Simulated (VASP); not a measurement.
# Si11Pd10Au3 in VASP: a series of runs

Runs on Si11Pd10Au3. Level: PBE. Tasks: single point.

All numbers are computed with VASP 6.6.1; they aren't measurements. Logs are shortened: lines on timing, memory, paths and dates and some standing lists are left out, and cuts for length are marked.

## 1. The cell of the first run

The cell holds a disordered packing, 24 atoms: a = 6.863 Å, b = 7.201 Å, c = 8.036 Å, α = 87.75°, β = 82.85°, γ = 95.02°.

## 2. Single point, PBE

The input, INCAR:

```
SYSTEM = Si11Pd10Au3
  ALGO = Normal
  EDIFF = 1E-6
  ENCUT = 520
  GGA = PE
  ISIF = 2
  ISMEAR = 0
  LASPH = .TRUE.
  LCHARG = .FALSE.
  LREAL = Auto
  LUSENCCL = .FALSE.
  LWAVE = .FALSE.
  NBANDS = 106
  NELM = 100
  PREC = Accurate
  SIGMA = 0.1
```

The input, KPOINTS:

```
k-points
0
G
  5 5 4
  0 0 0
```

The input, POSCAR:

```
Si11Pd10Au3
1.0
    6.8406560000     -0.3194550000      0.4518450000
   -0.3063510000      7.1925180000      0.1563450000
    0.4810030000      0.1622030000      8.0200130000
Si Pd Au
11 10 3
Direct
    0.2651338088      0.8712376418      0.6918977516
    0.1830427592      0.6787251576      0.9821305061
    0.8111488145      0.1416507013      0.4023992759
    0.7136122077      0.4037809994      0.6555795113
    0.1972633351      0.3720715101      0.3362204573
    0.7061207084      0.9405213376      0.9976955810
    0.8828907742      0.7663376139      0.5416467069
    0.2026223798      0.2476590858      0.7141003199
    0.8486091846      0.5367444896      0.0480252198
    0.8642963126      0.2608525081      0.8705194851
    0.7120037776      0.6941662565      0.8113113728
    0.3903897053      0.5609156921      0.7301456405
    0.8770033922      0.8707294108      0.2379022516
    0.0784205552      0.0067040039      0.9271294691
    0.1277459771      0.0562730344      0.4646474429
    0.6632882061      0.2202709533      0.1536901980
    0.4750340951      0.2768249049      0.4842240730
    0.5134943946      0.1257135109      0.8115971764
    0.5654080873      0.8894458548      0.5033828635
    0.1984265223      0.6755414114      0.4547088913
    0.8640351651      0.4798213105      0.3660549611
    0.3462744356      0.9200817415      0.1495146054
    0.5366026229      0.6048436088      0.2442746409
    0.3099844555      0.3548905792      0.0401191398
```

Potentials or basis: VASP PAW PBE potentials, release 64 (Si, Pd, Au).

Started as:

```sh
$ cat potpaw_PBE.64/Si/POTCAR potpaw_PBE.64/Pd/POTCAR potpaw_PBE.64/Au/POTCAR > POTCAR
$ mpirun -np 1 vasp_std > vasp.out
```

OUTCAR:

```text
SYSTEM = Si11Pd10Au3
   EDIFF = 1E-6
   ENCUT = 520
   GGA = PE
   ISIF = 2
   ISMEAR = 0
   LASPH = .TRUE.
   LREAL = Auto
   NELM = 100
   PREC = Accurate

 ion  position               nearest neighbor table
   1  0.265  0.871  0.692-  19 2.39  14 2.43  20 2.48  12 2.48  15 2.54   2 2.64  18 2.68   8 2.79
                             7 3.07
   2  0.183  0.679  0.982-   9 2.42  22 2.51  12 2.54  14 2.57  24 2.60   1 2.64  13 3.19
   3  0.811  0.142  0.402-  19 2.41  15 2.41  16 2.42  21 2.43  13 2.44  17 2.60   4 2.89   5 2.98
                             7 2.99
   4  0.714  0.404  0.656-  10 2.37  17 2.41  21 2.45  11 2.48  18 2.52  12 2.59   7 2.83   3 2.89
[... 5 lines left out ...]
   7  0.883  0.766  0.542-  20 2.35  11 2.35  19 2.47  13 2.53  21 2.55  15 2.57   4 2.83   3 2.99
                             1 3.07
   8  0.203  0.248  0.714-  14 2.41  17 2.45  10 2.51  12 2.51  15 2.56  18 2.57   1 2.79  24 2.92
                             5 3.14
   9  0.849  0.537  0.048-   2 2.42  10 2.49  11 2.50  16 2.57  21 2.59  23 2.59  13 2.90
  10  0.864  0.261  0.871-   4 2.37   9 2.49  16 2.50  14 2.51   8 2.51   6 2.58  18 2.62
  11  0.712  0.694  0.811-   7 2.35   6 2.37   4 2.48   9 2.50  12 2.50  19 3.12
  12  0.390  0.561  0.730-   1 2.48  11 2.50   8 2.51   2 2.54   4 2.59  24 2.82  20 2.84  17 2.94
                            19 3.00  18 3.38
  13  0.877  0.871  0.238-   6 2.44   3 2.44   7 2.53  14 2.80  19 2.84  23 2.88   9 2.90  15 2.94
                            21 2.95  16 3.12   2 3.19  22 3.20  20 3.34
  14  0.078  0.007  0.927-   8 2.41   1 2.43  10 2.51   6 2.55   2 2.57  13 2.80  22 2.81  18 3.05
                            24 3.08
  15  0.128  0.056  0.465-   3 2.41   5 2.44   1 2.54   8 2.56   7 2.57  17 2.77  20 2.83  13 2.94
                            22 3.02  19 3.38
  16  0.663  0.220  0.154-   3 2.42   6 2.43  10 2.50   9 2.57  17 2.87  24 2.92  22 2.93  21 2.95
                            23 3.06  13 3.12  18 3.13
  17  0.475  0.277  0.484-   4 2.41   8 2.45   5 2.50   3 2.60  15 2.77  18 2.86  16 2.87  19 2.91
                            12 2.94  23 2.96  21 2.96
  18  0.513  0.126  0.812-   4 2.52   6 2.53   8 2.57  10 2.62   1 2.68  24 2.84  17 2.86  14 3.05
                            19 3.06  22 3.08  16 3.13  12 3.38
  19  0.565  0.889  0.503-   1 2.39   3 2.41   7 2.47  13 2.84  17 2.91  20 2.91  23 2.99  12 3.00
                            18 3.06  11 3.12  15 3.38  22 3.39
  20  0.198  0.676  0.455-   7 2.35   5 2.42   1 2.48  21 2.77  23 2.79  15 2.83  12 2.84  19 2.91
                            22 2.98  13 3.34
  21  0.864  0.480  0.366-   3 2.43   4 2.45   5 2.47   7 2.55   9 2.59  23 2.77  20 2.77  16 2.95
                            13 2.95  17 2.96
  22  0.346  0.920  0.150-   2 2.51   6 2.60  14 2.81  23 2.84  16 2.93  20 2.98  15 3.02  18 3.08
                            13 3.20  24 3.26  19 3.39
  23  0.537  0.605  0.244-   9 2.59   5 2.75  21 2.77  20 2.79  22 2.84  13 2.88  24 2.95  17 2.96
                            19 2.99  16 3.06   6 3.11
  24  0.310  0.355  0.040-   5 2.42   2 2.60  12 2.82  18 2.84   8 2.92  16 2.92  23 2.95  14 3.08
                            22 3.26

  LATTYP: Found a triclinic cell.
 ALAT       =    10.9988751449
 B/A-ratio  =     0.6546793799
 C/A-ratio  =     1.6587644890
 COS(alpha) =     0.0017026060
 COS(beta)  =     0.6789404215
 COS(gamma) =     0.6833811608
[... 197 lines left out ...]
     AMIX_MAG =   1.60;   BMIX_MAG =  1.00
  volume/ion in A,a.u.               =      16.33       110.23
  Fermi-wavevector in a.u.,A,eV,Ry     =   1.255914  2.373333 21.460738  1.577320
  Thomas-Fermi vector in A             =   2.389647
   LORBIT       =      0    0 simple, 1 ext, 2 COOP (PROOUT), +10 PAW based schemes
   GGA     = PE    functional components
   LHFCALC =     F    Hartree Fock is set to
   AEXX    =    0.0000 exact exchange contribution
   IVDW    =     0    specifies the selected vdW correction
   LEPSILON=     F    determine dielectric tensor
   LRPA    =     F    only Hartree local field effects (RPA)
 non-spin polarized calculation
 Gauss-broadening in eV      SIGMA  =   0.10
  energy-cutoff  :      520.00
  volume of cell :      392.03
 maximum number of plane-waves:     10583
 NGX is ok and might be reduce to    54

 number of electron     177.0000005 magnetization

 Free energy of the ion-electron system (eV)
  ---------------------------------------------------
  ext. energy  EPLUGINS =         0.00000000
  ---------------------------------------------------
  free energy    TOTEN  =      -127.61864263 eV

  energy without entropy =     -127.57106007  energy(sigma->0) =     -127.59485135

 E-fermi :   8.8164     XC(G=0): -11.5980

 val. band max:        8.8142766232   @ k =   0.0000   0.0000   0.2500
 cond. band min:       8.8219781704   @ k =  -0.2000  -0.2000   0.2500
 fundamental gap:      0.0077015472
 Fermi energy:         8.8164474437

 k-point     1 :       0.0000    0.0000    0.0000
  band No.  band energies     occupation
      1      -2.9621      2.00000
      2      -1.1682      2.00000
      3      -1.0354      2.00000
      4      -0.7466      2.00000
      5      -0.5517      2.00000
      6      -0.3532      2.00000
[... 2461 lines left out ...]
     99      11.3104      0.00000
    100      11.6734      0.00000

 [... further k-points ...]

 [bands above 100 left out]

------------------------ aborting loop because EDIFF is reached ----------------------------------------

  FORCE on cell =-STRESS in cart. coord.  units (eV):
  Direction    XX          YY          ZZ          XY          YZ          ZX
  --------------------------------------------------------------------------------------
  -------------------------------------------------------------------------------------
  Total        0.3462560     -1.0038150      0.4803279      0.9894237     -0.9516858      0.3499517
  in kB        1.4151084     -4.1024768      1.9630448      4.0436611     -3.8894306      1.4302123
  external PRESSURE =      -0.2414412 kB  Pullay stress =       0.0000000 kB

 VOLUME and BASIS-vectors are now :
 -----------------------------------------------------------------------------
  energy-cutoff  :      520.00
  volume of cell :      392.03
      direct lattice vectors                 reciprocal lattice vectors
     6.840656000 -0.319455000  0.451845000     0.147077729  0.006459067 -0.008951670
    -0.306351000  7.192518000  0.156345000     0.006722268  0.139389733 -0.003222297
     0.481003000  0.162203000  8.020013000    -0.008417359 -0.003081215  0.125255228

 POSITION                                       TOTAL-FORCE (eV/Angst)
 -----------------------------------------------------------------------------------
      1.87959      6.29392      5.80504        -0.022277     -0.142121      0.191454
      1.51661      4.98257      8.06552         0.087052     -0.103260     -0.082121
      5.69895      0.82497      3.61591        -0.026619      0.008358      0.083762
      5.07321      2.78257      5.64333        -0.078463     -0.000637     -0.006917
      1.39715      2.66765      2.84380         0.048182      0.062127     -0.033097
      5.02209      6.70097      8.46763        -0.083347     -0.038869     -0.096657
[... 16 lines left out ...]
      3.60292      4.21855      2.29611        -0.043937     -0.060070     -0.039885
      2.03107      2.46004      0.51731        -0.009751      0.076633      0.057097
 -----------------------------------------------------------------------------------
    total drift:                               -0.007244      0.003263      0.001970

  FREE ENERGIE OF THE ION-ELECTRON SYSTEM (eV)
  ---------------------------------------------------
  free  energy   TOTEN  =      -127.6186426292 eV

  energy  without entropy=     -127.5710600695  energy(sigma->0) =     -127.59485135
```

OSZICAR:

```text
N       E                     dE             d eps       ncg     rms          rms(c)
DAV:   1     0.100168798933E+04    0.10017E+04   -0.82748E+04 10812   0.155E+03
DAV:   2    -0.749322165016E+02   -0.10766E+04   -0.10249E+04 11508   0.322E+02
DAV:   3    -0.133833554281E+03   -0.58901E+02   -0.56491E+02 13112   0.658E+01
DAV:   4    -0.135246255008E+03   -0.14127E+01   -0.14011E+01 12448   0.106E+01
DAV:   5    -0.135281309068E+03   -0.35054E-01   -0.35005E-01 12616   0.169E+00    0.310E+01
DAV:   6    -0.128793214737E+03    0.64881E+01   -0.49787E+01 12170   0.314E+01    0.193E+01
DAV:   7    -0.127796525152E+03    0.99669E+00   -0.66441E+00 11888   0.118E+01    0.102E+01
DAV:   8    -0.127705691238E+03    0.90834E-01   -0.12501E+00 12328   0.608E+00    0.285E+00
DAV:   9    -0.127630834843E+03    0.74856E-01   -0.34326E-01 12160   0.472E+00    0.125E+00
DAV:  10    -0.127618785039E+03    0.12050E-01   -0.72999E-02 12256   0.163E+00    0.701E-01
DAV:  11    -0.127618744659E+03    0.40380E-04   -0.98093E-03 12160   0.519E-01    0.438E-01
DAV:  12    -0.127618750596E+03   -0.59372E-05   -0.26648E-03 12208   0.335E-01    0.993E-02
DAV:  13    -0.127618671957E+03    0.78639E-04   -0.69819E-04 12136   0.206E-01    0.485E-02
DAV:  14    -0.127618643486E+03    0.28471E-04   -0.11454E-04 12160   0.746E-02    0.279E-02
DAV:  15    -0.127618642297E+03    0.11897E-05   -0.24890E-05 12096   0.307E-02    0.100E-02
DAV:  16    -0.127618642629E+03   -0.33264E-06   -0.47593E-06 10584   0.137E-02
   1 F= -.12761864E+03 E0= -.12759485E+03  d E =-.475826E-01
```

stdout:

```text
Offloading initialized ...    1 GPUs detected
 POSCAR found type information on POSCAR SiPdAu
 POSCAR found :  3 types and      24 ions
 scaLAPACK will be used selectively (only on CPU)
 LDA part: xc-table for (Slater+PW92), standard interpolation
 POSCAR, INCAR and KPOINTS ok, starting setup
 FFT: planning ... GRIDC
 FFT: planning ... GRID_SOFT
 FFT: planning ... GRID
 WAVECAR not read
 entering main loop
```

Wall time 14 min (1 × NVIDIA H100 80GB with 1 thread of AMD EPYC 7R13 (Zen 3), shared host); peak memory 2.3 GiB.

Results:

```yaml
Free_energy: -127.6186 eV
Pressure: 0.0 GPa
Largest_force: 0.239 eV/Å
Band_gap_on_the_k_mesh: zero (an odd number of electrons rules out a gap without spin polarisation)
```

Forces in eV/Å, atoms in the order of the input:
```
Si  -0.022 -0.142  0.191
Si   0.087 -0.103 -0.082
Si  -0.027  0.008  0.084
Si  -0.078 -0.001 -0.007
Si   0.048  0.062 -0.033
Si  -0.083 -0.039 -0.097
Si   0.050 -0.006  0.029
Si  -0.131  0.193 -0.039
Si   0.073  0.046 -0.065
Si   0.123 -0.021 -0.076
Si  -0.215 -0.008  0.008
Pd   0.058 -0.080  0.001
Pd   0.077 -0.044 -0.046
Pd  -0.005  0.043  0.085
Pd  -0.073 -0.067 -0.081
Pd   0.047  0.019  0.021
Pd   0.089  0.018  0.032
Pd   0.056 -0.049  0.032
Pd  -0.004  0.091 -0.005
Pd   0.051  0.082  0.024
Pd  -0.065 -0.004 -0.009
Au  -0.003 -0.019  0.015
Au  -0.044 -0.060 -0.040
Au  -0.010  0.077  0.057
```

Stress tensor (GPa, compression positive):
```
 0.14  0.40  0.14
 0.40 -0.41 -0.39
 0.14 -0.39  0.20
```

Caveat: spin-orbit coupling is left out, which moves the levels of the heavy elements; an odd number of electrons without spin polarisation forces a metal; a magnetic or distorted state may lie lower.

## 3. Single point, PBE

This run uses another cell than the first one, of 16.04 Å³/atom.

The input, INCAR:

```
SYSTEM = Si11Pd10Au3
ALGO = Normal
EDIFF = 1E-7
ENCUT = 520
GGA = PE
ISIF = 2
ISMEAR = -1
LASPH = .TRUE.
LCHARG = .TRUE.
LELF = .TRUE.
LREAL = Auto
LVHAR = .TRUE.
LWAVE = .FALSE.
NBANDS = 106
NELM = 60
PREC = Accurate
SIGMA = 0.1534
```

The input, KPOINTS:

```
k-points
0
G
  3 3 3
  0 0 0
```

The input, POSCAR:

```
Si11Pd10Au3
1.0
    7.2361990000      0.0002630000     -0.0874420000
    0.0002630000      7.0758330000      0.0664260000
   -0.0874420000      0.0664260000      7.5219920000
Si Pd Au
11 10 3
Direct
    0.2734021863      0.9649894480      0.7114549719
    0.3070311329      0.6566418765      0.9865444258
    0.8460054204      0.0884589021      0.6333767433
    0.7146395000      0.3964423944      0.6598934400
    0.2804244280      0.4753906385      0.3589730567
    0.6829689598      0.9878567480      0.9594796391
    0.9149297986      0.7518378127      0.6393685253
    0.2128464176      0.3077908539      0.6503112685
    0.9910106033      0.7340623866      0.0801123292
    0.9811267440      0.4513120791      0.9119997958
    0.6468899953      0.6694047166      0.8190102201
    0.3665062366      0.5935365129      0.6952337737
    0.8176032316      0.9195950096      0.2600086815
    0.0186218901      0.0363411172      0.9184327099
    0.0773076919      0.1769584652      0.3718019138
    0.7628739707      0.2516856570      0.0821876029
    0.5998499374      0.2090497194      0.4118930390
    0.5158508390      0.1906281343      0.7781638555
    0.5618888104      0.8936563413      0.5735633576
    0.2028820711      0.8219696192      0.4375683427
    0.9106132355      0.5153282043      0.4136452567
    0.3933697404      0.9635780687      0.1492290798
    0.5932054236      0.6104597470      0.1566143152
    0.2877051638      0.3478725599      0.0408746270
```

Potentials or basis: VASP PAW PBE potentials, release 64 (Si, Pd, Au).

Started as:

```sh
$ cat potpaw_PBE.64/Si/POTCAR potpaw_PBE.64/Pd/POTCAR potpaw_PBE.64/Au/POTCAR > POTCAR
$ mpirun -np 1 vasp_std > vasp.out
```

OUTCAR:

```text
SYSTEM = Si11Pd10Au3
   EDIFF = 1E-7
   ENCUT = 520
   GGA = PE
   ISIF = 2
   ISMEAR = -1
   LASPH = .TRUE.
   LREAL = Auto
   NELM = 60
   PREC = Accurate

 ion  position               nearest neighbor table
   1  0.273  0.965  0.711-  20 2.36  19 2.41  18 2.42   8 2.50  14 2.50  12 2.72   2 2.99   7 3.04
                            15 3.24
   2  0.307  0.657  0.987-  24 2.22  12 2.30  23 2.43   9 2.47  22 2.58  11 2.79  10 2.82   1 2.99
                             5 3.07
   3  0.846  0.088  0.633-   4 2.39   7 2.43  14 2.48  19 2.51  17 2.55  15 2.68  18 2.75   6 2.83
                            13 3.07   8 3.08
   4  0.715  0.396  0.660-  18 2.24  11 2.35   3 2.39  17 2.44  21 2.49  10 2.71  12 2.90   7 2.91
[... 1720 lines left out ...]
  in kB       31.3377904     98.2794642     19.8079807      8.4894183     -0.4480210      5.3930706
  external PRESSURE =      49.8084118 kB  Pullay stress =       0.0000000 kB

 VOLUME and BASIS-vectors are now :
 -----------------------------------------------------------------------------
  energy-cutoff  :      520.00
  volume of cell :      385.06
      direct lattice vectors                 reciprocal lattice vectors
     7.236199000  0.000263000 -0.087442000     0.138213517 -0.000020222  0.001606889
     0.000263000  7.075833000  0.066426000    -0.000020222  0.141337837 -0.001248376
    -0.087442000  0.066426000  7.521992000     0.001606889 -0.001248376  0.132973212

 POSITION                                       TOTAL-FORCE (eV/Angst)
 -----------------------------------------------------------------------------------
      1.91644      6.87544      5.39175        -0.733492     -0.658268     -0.161179
      2.13565      4.71190      7.43755        -0.442847      3.056698      0.508670
      6.06650      0.66822      4.69615         0.493471     -0.071540     -1.193386
      5.11368      2.84918      4.92756         1.498579      1.470067     -1.297375
      1.99794      3.38770      2.70725        -0.129233      0.149852      0.102764
      4.85846      7.05382      7.22310         0.031278     -2.605539      0.276780
[... 16 lines left out ...]
      4.27902      4.33007      1.16673         0.672762     -0.595641      0.890786
      2.07841      2.46428      0.30541         0.118777     -3.190247      1.252284
 -----------------------------------------------------------------------------------
    total drift:                                0.002275     -0.004535     -0.000316

  FREE ENERGIE OF THE ION-ELECTRON SYSTEM (eV)
  ---------------------------------------------------
  free  energy   TOTEN  =      -121.8216271304 eV

  energy  without entropy=     -121.0237541985  energy(sigma->0) =     -121.42269066
```

stdout:

```text
POSCAR found type information on POSCAR SiPdAu
 POSCAR found :  3 types and      24 ions
 scaLAPACK will be used
 LDA part: xc-table for (Slater+PW92), standard interpolation
 POSCAR, INCAR and KPOINTS ok, starting setup
 FFT: planning ... GRIDC
 FFT: planning ... GRID_SOFT
 FFT: planning ... GRID
 WAVECAR not read
 entering main loop
```

Wall time 27 min (1 thread of Intel Xeon 8481C, shared host); peak memory 0.63 GiB.

Results:

| Quantity | Value |
| --- | --- |
| Free energy | -121.8216 eV |
| Pressure | 5.0 GPa |
| Largest force | 3.429 eV/Å |
| Band gap on the k mesh | zero (an odd number of electrons rules out a gap without spin polarisation) |

Forces on the atoms (eV/Å):
```
Si  -0.733 -0.658 -0.161
Si  -0.443  3.057  0.509
Si   0.493 -0.072 -1.193
Si   1.499  1.470 -1.297
Si  -0.129  0.150  0.103
Si   0.031 -2.606  0.277
Si   0.564 -0.209 -0.656
Si  -1.402 -0.927 -0.491
Si   0.417 -0.102  0.559
Si  -0.637 -0.613 -0.465
Si   0.985  0.963  1.088
Pd  -0.656 -0.343 -1.116
Pd   0.096 -0.603  0.856
Pd   0.906  0.099 -0.057
Pd   0.415  0.420  0.261
Pd   0.325  2.781  1.078
Pd  -0.110  1.770 -0.812
Pd  -1.712  0.656  0.950
Pd   0.558 -1.516 -0.580
Pd  -0.943 -1.135 -0.544
Pd  -0.258  0.689 -0.551
Au  -0.056  0.514  0.100
Au   0.673 -0.596  0.891
Au   0.119 -3.190  1.252
```

Levels at points of the mesh, in eV from the Fermi level:
| k point | band 85 | band 86 | band 87 | band 88 | band 89 | band 90 | band 91 | band 92 |
| --- | --- | --- | --- | --- | --- | --- | --- | --- |
| (0.00, 0.00, 0.00) | -0.76 | -0.50 | -0.27 | -0.10 | 0.10 | 0.29 | 0.47 | 0.62 |

Caveat: the atoms stand as in a frame of molecular dynamics; spin-orbit coupling is left out, which moves the levels of the heavy elements; an odd number of electrons without spin polarisation forces a metal; a magnetic or distorted state may lie lower.
